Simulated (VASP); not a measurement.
# HgTe (I4/mmm) in VASP: relaxation of the atoms with PBE

Aim: the relaxation of the atoms of HgTe with PBE.

Everything below comes from runs of VASP 6.6.1. Logs are shortened: lines on timing, memory, paths and dates and some standing lists are left out, and cuts for length are marked.

### Step 1. The cell of the first run

Symmetry: I4/mmm, No. 139, tetragonal system. The conventional cell has a = 4.132 Å, b = 4.132 Å, c = 5.901 Å, α = 90.00°, β = 90.00°, γ = 90.00°. Hg (site symmetry 4/mmm) has 6 Te at 2.92 to 2.95 Å within 3.8 Å. Te (site symmetry 4/mmm) has 6 Hg at 2.92 to 2.95 Å within 3.8 Å.

### Step 2. Relaxation of the atoms, PBE (z stretched by +1 %)

INCAR

```
  PREC = Accurate
  ENCUT = 520
  EDIFF = 1E-7
  ISMEAR = -1
  SIGMA = 0.05
  LREAL = F
  LASPH = T
  NELM = 80
  ALGO = Normal
  ISIF = 2
  LWAVE = F
  LCHARG = F
  GGA = PE
  IBRION = 2
  NSW = 80
  EDIFFG = -0.02
  KPAR = 4
```

KPOINTS

```
Automatic mesh
0
Gamma
  14 14 14
```

POSCAR

```
HgTe
1.0
    0.0000000000      2.9215000000      2.9507150000
    2.9215000000      0.0000000000      2.9507150000
    2.9215000000      2.9215000000      0.0000000000
Hg Te
1 1
Direct
    0.0000000000      0.0000000000      0.0000000000
    0.5000000000      0.5000000000      0.5000000000
```

Potentials or basis: VASP PAW PBE potentials, release 64 (Hg, Te).

The run is started by

```console
$ cat potpaw_PBE.64/Hg/POTCAR potpaw_PBE.64/Te/POTCAR > POTCAR
$ mpirun -np 4 vasp_std > vasp.out
```

OUTCAR:

```text
PREC = Accurate
   ENCUT = 520
   EDIFF = 1E-7
   ISMEAR = -1
   LREAL = F
   LASPH = T
   NELM = 80
   ISIF = 2
   GGA = PE
   IBRION = 2
   NSW = 80
   EDIFFG = -0.02

 ion  position               nearest neighbor table
   1  0.000  0.000  0.000-   2 2.92   2 2.92   2 2.92   2 2.92   2 2.95   2 2.95
   2  0.500  0.500  0.500-   1 2.92   1 2.92   1 2.92   1 2.92   1 2.95   1 2.95

  LATTYP: Found a body centered tetragonal cell.
 ALAT       =     4.1316249225
 C/A-ratio  =     1.4283556980

  Lattice vectors:

 A1 = (  -2.9215000000,   0.0000000000,   2.9507150000)
 A2 = (   2.9215000000,   0.0000000000,   2.9507150000)
 A3 = (   0.0000000000,   2.9215000000,  -2.9507150000)

Analysis of symmetry for initial positions (statically):
=====================================================================
 Subroutine PRICEL returns:
 Original cell was already a primitive cell.

 Routine SETGRP: Setting up the symmetry group for a
 body centered tetragonal supercell.

 Subroutine GETGRP returns: Found 16 space group operations
 (whereof 16 operations were pure point group operations)
 out of a pool of 16 trial point group operations.

The static configuration has the point symmetry D_4h.

Analysis of symmetry for dynamics (positions and initial velocities):
=====================================================================
 Subroutine PRICEL returns:
 Original cell was already a primitive cell.

 Routine SETGRP: Setting up the symmetry group for a
 body centered tetragonal supercell.

 Subroutine GETGRP returns: Found 16 space group operations
 (whereof 16 operations were pure point group operations)
 out of a pool of 16 trial point group operations.

The dynamic configuration has the point symmetry D_4h.

 Subroutine INISYM returns: Found 16 space group operations
 (whereof 16 operations are pure point group operations),
 and found     1 'primitive' translations

----------------------------------------------------------------------------------------

                                     Primitive cell

  volume of cell :      50.3697

  direct lattice vectors                    reciprocal lattice vectors
     0.000000000  2.921500000  2.950715000    -0.171144960  0.171144960  0.169450455
     2.921500000  0.000000000  2.950715000     0.171144960 -0.171144960  0.169450455
     2.921500000  2.921500000  0.000000000     0.171144960  0.171144960 -0.169450455

  length of vectors
     4.152334435  4.152334435  4.131624922     0.295456683  0.295456683  0.295456683

  position of ions in fractional coordinates (direct lattice)
     0.000000000  0.000000000  0.000000000
     0.500000000  0.500000000  0.500000000

  ion indices of the primitive-cell ions
   primitive index   ion index
                 1           1
                 2           2

----------------------------------------------------------------------------------------

 KPOINTS: Automatic mesh

Automatic generation of k-mesh.
 Grid dimensions read from file:
 generate k-points for:   14   14   14

 Generating k-lattice:

  Cartesian coordinates                     Fractional coordinates (reciprocal lattice)
    -0.012224640  0.012224640  0.012103604     0.071428571  0.000000000  0.000000000
     0.012224640 -0.012224640  0.012103604     0.000000000  0.071428571  0.000000000
     0.012224640  0.012224640 -0.012103604     0.000000000  0.000000000  0.071428571

  Length of vectors
     0.021104049  0.021104049  0.021104049

  Shift w.r.t. Gamma in fractional coordinates (k-lattice)
     0.000000000  0.000000000  0.000000000

 Subroutine IBZKPT returns following result:
 ===========================================

 Found    244 irreducible k-points:

 Following reciprocal coordinates:
            Coordinates               Weight
  0.000000  0.000000  0.000000      1.000000
  0.071429  0.000000  0.000000      8.000000
  0.142857  0.000000  0.000000      8.000000
  0.214286  0.000000  0.000000      8.000000
  0.285714  0.000000  0.000000      8.000000
  0.357143  0.000000  0.000000      8.000000
[... 16 lines left out ...]
  0.214286  0.142857  0.000000      8.000000
  0.285714  0.142857  0.000000      8.000000
 [... further k-points ...]
   k-points           NKPTS =    244   k-points in BZ     NKDIM =    244   number of bands    NBANDS=     13
   number of dos      NEDOS =    301   number of ions     NIONS =      2
   total plane-waves  NPLWV =  32768
   dimension x,y,z NGX =    32 NGY =   32 NGZ =   32
   dimension x,y,z NGXF=    64 NGYF=   64 NGZF=   64
   ions per type =               1   1
   NGX,Y,Z   is equivalent  to a cutoff of  12.81, 12.81, 12.88 a.u.
   NGXF,Y,Z  is equivalent  to a cutoff of  25.62, 25.62, 25.75 a.u.
 SYSTEM =  unknown system
   PREC   = accura    normal or accurate (medium, high low for compatibility)
   ISTART =      0    job   : 0-new  1-cont  2-samecut
   ICHARG =      2    charge: 1-file 2-atom 10-const
   ISPIN  =      1    spin polarized calculation?
   LNONCOLLINEAR =      F non collinear calculations
   LSORBIT =      F    spin-orbit coupling
   LASPH  =      T    aspherical Exc in radial PAW
   ENCUT  =  520.0 eV  38.22 Ry    6.18 a.u.   7.72  7.72  7.68*2*pi/ulx,y,z
   NELM   =     80;   NELMIN=  2; NELMDL= -5     # of ELM steps
   EDIFF  = 0.1E-06   stopping-criterion for ELM
   LREAL  =      F    real-space projection
   EDIFFG = -.2E-01   stopping-criterion for IOM
   NSW    =     80    number of steps for IOM
   IBRION =      2    ionic relax: 0-MD 1-quasi-New 2-CG
   NFREE  =      1    steps in history (QN), initial steepest desc. (CG)
   ISIF   =      2    stress and relaxation
   ISYM   =      2    0-nonsym 1-usesym 2-fastsym
   POTIM  = 0.5000    time-step for ionic-motion
   TEBEG  =    0.0;   TEEND  =   0.0 temperature during run
   PSTRESS=    0.0 pullay stress
   NELECT =      18.0000    total number of electrons
   NUPDOWN=      -1.0000    fix difference up-down
   EMIN   =  10.00;   EMAX   =-10.00  energy-range for DOS
   EFERMI =   0.00;   METHOD = LEGACY
   ISMEAR =    -1;   SIGMA  =   0.05  broadening in eV -4-tet -1-fermi 0-gaus
   EFERMI_NEDOS =   21; number of points for ismear=-14 and -15
   IALGO  =     38    algorithm
   IMIX   =      4    mixing-type and parameters
     AMIX     =   0.40;   BMIX     =  1.00
     AMIX_MAG =   1.60;   BMIX_MAG =  1.00
  volume/ion in A,a.u.               =      25.18       169.96
  Fermi-wavevector in a.u.,A,eV,Ry     =   1.161741  2.195372 18.362996  1.349642
  Thomas-Fermi vector in A             =   2.298310
   LORBIT       =      0    0 simple, 1 ext, 2 COOP (PROOUT), +10 PAW based schemes
   GGA     = PE    functional components
   LHFCALC =     F    Hartree Fock is set to
   AEXX    =    0.0000 exact exchange contribution
   IVDW    =     0    specifies the selected vdW correction
   LEPSILON=     F    determine dielectric tensor
   LRPA    =     F    only Hartree local field effects (RPA)
 conjugate gradient relaxation of ions
 non-spin polarized calculation
  energy-cutoff  :      520.00
  volume of cell :       50.37
 maximum number of plane-waves:      1375
   NGX = 15   NGY = 15   NGZ = 15

 number of electron      18.0000000 magnetization

 Free energy of the ion-electron system (eV)
  ---------------------------------------------------
  ext. energy  EPLUGINS =         0.00000000
  ---------------------------------------------------
  free energy    TOTEN  =        -3.14711824 eV

  energy without entropy =       -3.13794090  energy(sigma->0) =       -3.14252957

 E-fermi :   5.8372     XC(G=0): -10.4554

 val. band max:        5.8340829875   @ k =  -0.2143   0.0714   0.0000
 cond. band min:       5.8386271622   @ k =   0.4286   0.0714   0.1429
 fundamental gap:      0.0045441747
 Fermi energy:         5.8371885174

 k-point     1 :       0.0000    0.0000    0.0000
  band No.  band energies     occupation
      1      -7.1295      2.00000
      2      -1.4018      2.00000
      3      -1.3813      2.00000
      4      -1.3479      2.00000
      5      -1.3188      2.00000
      6      -1.3188      2.00000
      7       4.9055      2.00000
      8       4.9055      2.00000
      9       4.9808      2.00000
     10       5.4120      1.99959
     11      13.5032      0.00000
     12      13.5387      0.00000
     13      13.5387      0.00000

 k-point     2 :       0.0714    0.0000    0.0000
  band No.  band energies     occupation
      1      -7.0746      2.00000
      2      -1.4252      2.00000
      3      -1.4040      2.00000
      4      -1.3472      2.00000
      5      -1.3195      2.00000
      6      -1.3110      2.00000
      7       3.9861      2.00000
      8       4.9622      2.00000
      9       5.0090      2.00000
     10       6.3190      0.00013
     11      12.6201      0.00000
     12      13.1447      0.00000
     13      13.2737      0.00000

 k-point     3 :       0.1429    0.0000    0.0000
  band No.  band energies     occupation
      1      -6.9129      2.00000
      2      -1.4945      2.00000
      3      -1.4720      2.00000
      4      -1.3692      2.00000
      5      -1.2961      2.00000
      6      -1.2830      2.00000
      7       2.8637      2.00000
      8       5.1234      2.00000
      9       5.1560      2.00000
     10       7.3132      0.00000
     11      11.6963      0.00000
     12      12.3877      0.00000
     13      12.5342      0.00000
[... 305 lines left out ...]
 k-point    23 :       0.2143    0.1429    0.0000
  band No.  band energies     occupation
      1      -6.6883      2.00000
      2      -1.6696      2.00000
      3      -1.4088      2.00000
      4      -1.4051      2.00000
      5      -1.2590      2.00000
      6      -1.2404      2.00000
      7       2.5821      2.00000
      8       4.4966      2.00000
      9       4.6991      2.00000
     10       8.0463      0.00000
     11      10.4933      0.00000
     12      11.7116      0.00000
     13      12.9508      0.00000

 k-point    24 :       0.2857    0.1429    0.0000
  band No.  band energies     occupation
      1      -6.4352      2.00000
      2      -1.7487      2.00000
      3      -1.4915      2.00000
      4      -1.4395      2.00000
      5      -1.2243      2.00000
      6      -1.1807      2.00000
      7       1.7002      2.00000
      8       4.5454      2.00000
      9       4.9853      2.00000
     10       7.8053      0.00000
     11      10.4097      0.00000
     12      11.6759      0.00000
     13      12.5401      0.00000

 [... further k-points ...]
[... 5 lines left out ...]
  --------------------------------------------------------------------------------------
  -------------------------------------------------------------------------------------
  Total        3.1693974      3.1693974      2.8326736      0.0000000      0.0000000      0.0000000
  in kB      100.8133958    100.8133958     90.1027570      0.0000000      0.0000000      0.0000000
  external PRESSURE =      97.2431829 kB  Pullay stress =       0.0000000 kB

 VOLUME and BASIS-vectors are now :
 -----------------------------------------------------------------------------
  energy-cutoff  :      520.00
  volume of cell :       50.37
      direct lattice vectors                 reciprocal lattice vectors
     0.000000000  2.921500000  2.950715000    -0.171144960  0.171144960  0.169450455
     2.921500000  0.000000000  2.950715000     0.171144960 -0.171144960  0.169450455
     2.921500000  2.921500000  0.000000000     0.171144960  0.171144960 -0.169450455

 POSITION                                       TOTAL-FORCE (eV/Angst)
 -----------------------------------------------------------------------------------
      0.00000      0.00000      0.00000        -0.000000      0.000000      0.000000
      2.92150      2.92150      2.95072         0.000000     -0.000000     -0.000000
 -----------------------------------------------------------------------------------
    total drift:                                0.000000     -0.000000     -0.000000

  FREE ENERGIE OF THE ION-ELECTRON SYSTEM (eV)
  ---------------------------------------------------
  free  energy   TOTEN  =        -3.1471182399 eV

  energy  without entropy=       -3.1379409049  energy(sigma->0) =       -3.14252957

 reached required accuracy - stopping structural energy minimisation
```

It took 38 s on 4 MPI ranks of Intel Xeon Platinum 8259CL at 2.50GHz (Skylake/Cascade Lake), shared host; peak memory 0.31 GiB.

What came out:

| Property | Result |
| --- | --- |
| Free energy | -3.1471 eV |
| Pressure after relaxing | 9.7 GPa |
| Band gap on the k mesh | zero (bands 9 and 10 overlap by 3.19 eV) |

Final structure:
```xyz
2
Lattice="0.0000 2.9215 2.9507 2.9215 0.0000 2.9507 2.9215 2.9215 0.0000" Properties=species:S:1:pos:R:3 pbc="T T T"
Hg    0.0000    0.0000    0.0000
Te    2.9215    2.9215    2.9507
```

Caveat: the cell differs from its parent crystal (z stretched by +1 %); spin-orbit coupling is left out, which moves the levels of the heavy elements.
